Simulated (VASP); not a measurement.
H2SeBr: relaxation of cell and atoms with PBE+D3(BJ)

H2SeBr:

```
H Se Br
1.0
     4.36411    0.00000    0.00000
     0.00000    4.36411    0.00000
     0.00000    0.00000    3.65197
H Se Br
2 1 1
Direct
  0.50000 0.00000 0.00000
  0.00000 0.50000 0.00000
  0.00000 0.00000 0.00000
  0.50000 0.50000 0.50000
```

The cell was generated, and may not be a known phase.

| Quantity | Value |
| --- | --- |
| Program | VASP 6.6.1 |
| Task | relaxation of cell and atoms |
| Functional | PBE |
| Dispersion | D3(BJ) |
| Potentials or basis | VASP PAW PBE potentials, release 64 (H, Se, Br) |
| Cutoff | 500 eV |
| k mesh | 4 × 4 × 6 |
| Occupations | gaussian, width 0.1 eV |
| Spin | no spin polarisation |
| Dipole correction | no |
| Further INCAR settings | ALGO = Normal; EDIFF = 1e-07; IBRION = 2; EDIFFG = -0.04; NSW = 90; ISIF = 3 |

| Property | Result |
| --- | --- |
| Relaxed volume | 14.00 Å³/atom |
| Relaxed cell | a = 3.570 Å, b = 3.570 Å, c = 4.394 Å, α = 90.00°, β = 90.00°, γ = 90.00° |
| Space group after relaxing (to 0.1 Å) | P4/mmm (No. 123) |
| Energy gained by relaxing | 319.5 meV/atom |
| Ionic steps | 15 |
| Pressure after relaxing | -0.1 GPa |
| Band gap on the k mesh | zero (an odd number of electrons rules out a gap without spin polarisation) |
| Dispersion energy per atom | -0.199 eV |

Step by step:
```csv
step,energy change (eV),largest force (eV/Å),pressure (GPa),volume (Å³)
1,0.0000,0.0000,-10.16,69.55
2,-0.6503,0.0000,-5.41,58.98
3,-0.8336,0.0000,-1.58,53.40
4,-0.5886,0.0000,16.87,43.21
5,-0.8661,0.0000,0.77,51.18
6,-0.8699,0.0000,1.96,50.24
7,-0.9728,0.0000,1.97,50.55
8,-1.1894,0.0000,3.68,51.04
9,-0.8078,0.0000,13.15,50.23
10,-1.2052,0.0000,5.44,51.04
11,-1.2693,0.0000,1.45,54.92
12,-1.2720,0.0000,0.53,56.06
13,-1.2721,0.0000,0.61,55.96
14,-1.2762,0.0000,0.30,55.98
15,-1.2780,0.0000,-0.05,56.00
```

Final structure:
```
CELL_PARAMETERS angstrom
3.57006 0.00000 0.00000
0.00000 3.57006 0.00000
0.00000 0.00000 4.39390
ATOMIC_POSITIONS crystal
H 0.50000 0.00000 0.00000
H 0.00000 0.50000 0.00000
Se 0.00000 0.00000 0.00000
Br 0.50000 0.50000 0.50000
```

Levels at points of the mesh, in eV from the Fermi level:
```csv
k point,band 6,band 7,band 8,band 9,band 10,band 11
"(0.00, 0.00, 0.00)",-1.90,0.47,0.47,1.01,1.29,6.70
"(0.50, 0.00, 0.00)",-1.35,-0.80,-0.64,0.34,8.06,10.04
"(0.50, 0.50, 0.00)",-1.76,-1.48,-0.61,4.44,6.45,6.63
"(0.00, 0.00, 0.50)",-1.21,-1.21,-0.87,-0.87,2.82,8.11
"(0.50, 0.00, 0.50)",-0.71,-0.51,0.14,0.88,6.70,8.66
"(0.50, 0.50, 0.50)",-2.95,-2.57,-1.60,7.97,10.64,10.81
```

It took 2.8 min on 1 thread of Intel Xeon 8481C, with other jobs on the host, peak memory 0.2 GiB.

Caveat: the volume moved by over 15 % at a fixed basis, so the end points are rough; an odd number of electrons without spin polarisation forces a metal; a magnetic or distorted state may lie lower.
